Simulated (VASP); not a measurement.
Crystal: Fe.

```
Fe
1.0
     3.59210    0.00000    0.00000
    -1.13585    2.58831    0.00000
     0.39502    0.06535    4.10121
Fe
3
Direct
  0.96713 0.87488 0.46103
  0.95754 0.68845 0.88318
  0.65154 0.01355 0.21194
```

| Quantity | Value |
| --- | --- |
| Program | VASP 6.6.1 |
| Task | relaxation of cell and atoms |
| Functional | PBE |
| Potentials or basis | VASP PAW PBE potentials, release 64 (Fe) |
| Cutoff | 600 eV |
| k mesh | 6 × 6 × 4 |
| Occupations | gaussian, width 0.1 eV |
| Spin | collinear spin, ferromagnetic start |
| Starting moments | [4.0, 4.0, 4.0] μB |

At the start: pressure 28.0 GPa; volume 12.71 Å³/atom.

Q: How do energy, volume and symmetry change on relaxing?

A: Over 58 steps the energy falls by 1617.6 meV/atom and the volume is 11.06 Å³/atom (-13.0 %); space group C2/m (No. 12, to 0.05 Å); moment 2.21 μB per cell.

Step by step:
| step | energy change (eV) | largest force (eV/Å) | pressure (GPa) | volume (Å³) |
| --- | --- | --- | --- | --- |
| 1 | 0.0000 | 7.3412 | 28.00 | 38.13 |
| 3 | -2.0340 | 1.1112 | -10.39 | 45.12 |
| 5 | -2.6890 | 1.7027 | 2.80 | 38.97 |
| 7 | -3.2955 | 1.7484 | 6.81 | 36.28 |
| 9 | -3.6422 | 0.8807 | -5.48 | 38.23 |
| 11 | -3.4202 | 1.3234 | 15.39 | 33.43 |
| 13 | -4.1675 | 0.7995 | -1.14 | 35.14 |
| 15 | -4.2087 | 0.6212 | -4.73 | 35.73 |
| 17 | -4.3418 | 0.3680 | 4.37 | 33.82 |
| 19 | -4.4064 | 0.4197 | -0.51 | 34.70 |
| 21 | -4.5324 | 0.7000 | -3.08 | 34.87 |
| 23 | -4.6089 | 0.8673 | -4.76 | 34.89 |
| 25 | -4.6595 | 0.8510 | -3.84 | 34.51 |
| 27 | -4.6826 | 0.7802 | -2.31 | 34.10 |
| 29 | -4.7626 | 0.6408 | -0.08 | 33.56 |
| 31 | -4.7919 | 0.4796 | 3.40 | 32.98 |
| 33 | -4.8267 | 0.1759 | -2.44 | 33.92 |
| 35 | -4.8338 | 0.1146 | -0.90 | 33.59 |
| 37 | -4.8362 | 0.0510 | 0.51 | 33.33 |
| 39 | -4.8389 | 0.0661 | -0.39 | 33.42 |
| 41 | -4.8402 | 0.0538 | 0.62 | 33.20 |
| 43 | -4.8421 | 0.0468 | -0.31 | 33.33 |
| 45 | -4.8431 | 0.0543 | -0.20 | 33.31 |
| 47 | -4.8441 | 0.1433 | 2.29 | 32.86 |
| 49 | -4.8460 | 0.0886 | 1.10 | 33.07 |
| 51 | -4.8492 | 0.1190 | 0.77 | 33.11 |
| 53 | -4.8493 | 0.1297 | 0.67 | 33.12 |
| 55 | -4.8518 | 0.0827 | -0.74 | 33.34 |
| 57 | -4.8528 | 0.0455 | 0.20 | 33.17 |
| 58 | -4.8529 | 0.0329 | 0.13 | 33.18 |

Final structure:
```
Fe
1.0
     3.34621   -0.51222    0.41818
    -1.39847    1.96532   -0.31253
     1.08666    0.17140    5.77061
Fe
3
Cartesian
  2.2478 1.3352 3.1191
  0.3648 1.7399 4.7282
  0.7490 1.4487 0.9864
```

Caveat: the k points lie up to 0.60 Å⁻¹ apart in the final cell.

The PBE cell relaxation behind this (3 atoms in its input) took 99 min (wall time) on one MPI rank of Intel Xeon Platinum 8488C (Sapphire Rapids). The command was `mpirun -np 1 vasp_std > vasp.out`. The host was shared with other jobs.
